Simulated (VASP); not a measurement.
Input of a VASP 6.6.1 run:

The input INCAR:

```
ALGO = Normal ; EDIFF = 1E-7
ENCUT = 520 ; GGA = PE
ISIF = 2 ; ISMEAR = 0
LASPH = True ; LCHARG = False
LREAL = False ; LWAVE = False
NBANDS = 23 ; NELM = 80
PREC = Accurate ; SIGMA = 0.1
```

File KPOINTS:

```
k-points
0
Gamma
  4 4 6
```

File POSCAR:

```
Si2Se
1.0
    5.2781536900      0.0000000000      0.0000000000
    0.0000000000      6.0771644200      0.0000000000
    0.0000000000      0.0000000000      2.9613733100
Si Se
4 2
Direct
    0.1617000000      0.3727000100      0.0000000000
    0.8383000000      0.6272999900      0.0000000000
    0.6617000000      0.1272999900      0.5000000000
    0.3383000000      0.8727000100      0.5000000000
    0.0000000000      0.0000000000      0.0000000000
    0.5000000000      0.5000000000      0.5000000000
```

Potentials or basis: VASP PAW PBE potentials, release 64 (Si, Se).

Launch:

```console
$ cat potpaw_PBE.64/Si/POTCAR potpaw_PBE.64/Se/POTCAR > POTCAR
$ mpirun -np 1 vasp_std > vasp.out
```

(1) Predict the largest force.

(2) What does it give for the pressure?

(3) Predict the band gap on the k mesh.

Results:

(1) 0.337 eV/Å.

(2) 22.1 GPa.

(3) zero (bands 14 and 15 overlap by 3.23 eV).

Caveat: the cell stands under pressure.

Time and hardware: the PBE single point behind this (6 atoms in its input) took 69 s of wall time on one MPI rank of AMD EPYC 9R14 (Zen 4). The host was shared with other jobs, which can slow a run.
